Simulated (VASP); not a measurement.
**KAl: single point with PBE**

The system is KAl.

```xyz
2
Lattice="3.7159 0.0000 0.0000 0.0000 3.7159 0.0000 0.0000 0.0000 3.7159" Properties=species:S:1:pos:R:3 pbc="T T T"
K     1.8580    1.8580    1.8580
Al    0.0000    0.0000    0.0000
```

The cell was generated, and may not be a known phase.

```yaml
Program: VASP 6.6.1
Task: single point
Functional: PBE
Potentials_or_basis: VASP PAW PBE potentials, release 64 (K_sv, Al)
Cutoff: 520 eV
k_mesh: 6 × 6 × 6
Occupations: gaussian, width 0.1 eV
Spin: no spin polarisation
Dipole_correction: no
Further_INCAR_settings: ALGO = Fast; EDIFF = 1e-06; NBANDS = 13
```

```json
{
  "Pressure": "7.9 GPa",
  "Band gap on the k mesh": "zero (bands 6 and 7 overlap by 3.30 eV)"
}
```

Levels at points of the mesh, in eV from the Fermi level:
```tsv
k point	band 2	band 3	band 4	band 5	band 6	band 7	band 8	band 9	band 10	band 11
(0.00, 0.00, 0.00)	-13.70	-13.70	-13.70	-6.26	2.63	2.63	3.77	3.77	3.77	7.92
(0.50, 0.00, 0.00)	-14.17	-13.65	-13.65	-4.19	-2.12	3.15	3.15	4.51	5.94	8.68
(0.50, 0.50, 0.00)	-14.05	-14.05	-13.61	-3.75	-0.13	-0.13	2.42	5.32	5.64	5.64
(0.50, 0.50, 0.50)	-13.97	-13.97	-13.97	-1.59	-0.66	-0.66	-0.66	5.22	5.22	5.22
```

It took 8.9 s on 1 thread of Intel(R) Xeon(R) Platinum 8488C (Sapphire Rapids) (shared host), peak memory 0.15 GiB.

Caveat: the cell stands under pressure.
